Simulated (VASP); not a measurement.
A run of VASP 6.6.1:

INCAR

```
SYSTEM = FeS2
ALGO = Normal ; EDIFF = 1E-6
ENCUT = 690 ; GGA = PE
GGA_COMPAT = .FALSE. ; ISIF = 2
ISMEAR = 0 ; LASPH = .TRUE.
LCHARG = .FALSE. ; LREAL = .FALSE.
LWAVE = .FALSE. ; NBANDS = 68
NELM = 120 ; PREC = Accurate
SIGMA = 0.01
```

The input KPOINTS:

```
k-points
0
G
  4 4 4
  0 0 0
```

The input POSCAR:

```
FeS2
1.0
    5.5093238824      0.0000000000      0.0000000000
    0.0000000000      5.5093238824      0.0000000000
    0.0000000000      0.0000000000      5.5093238824
Fe S
4 8
Direct
    0.0000000000      0.5000000000      0.5000000000
    0.5000000000      0.5000000000      0.0000000000
    0.5000000000      0.0000000000      0.5000000000
    0.0000000000      0.0000000000      0.0000000000
    0.3826532222      0.1173467778      0.8826532222
    0.1173467778      0.8826532222      0.3826532222
    0.8826532222      0.3826532222      0.1173467778
    0.6173467778      0.6173467778      0.6173467778
    0.3826532222      0.3826532222      0.3826532222
    0.1173467778      0.6173467778      0.8826532222
    0.8826532222      0.1173467778      0.6173467778
    0.6173467778      0.8826532222      0.1173467778
```

Potentials or basis: VASP PAW PBE potentials, release 64 (Fe_sv, S).

The run is started by

```console
$ cat potpaw_PBE.64/Fe_sv/POTCAR potpaw_PBE.64/S/POTCAR > POTCAR
$ mpirun -np 1 vasp_std > vasp.out
```

Hardware: 1 thread of AMD EPYC 7R43 64-Core Processor (Zen 3) (shared host).

**Question.** How long does it take, and how much memory?

**Answer.** Wall time 8.4 min on 1 thread of AMD EPYC 7R43 64-Core Processor (Zen 3), with other jobs on the host, peak memory 0.35 GiB. Counts: scf iterations 17, k points 11.
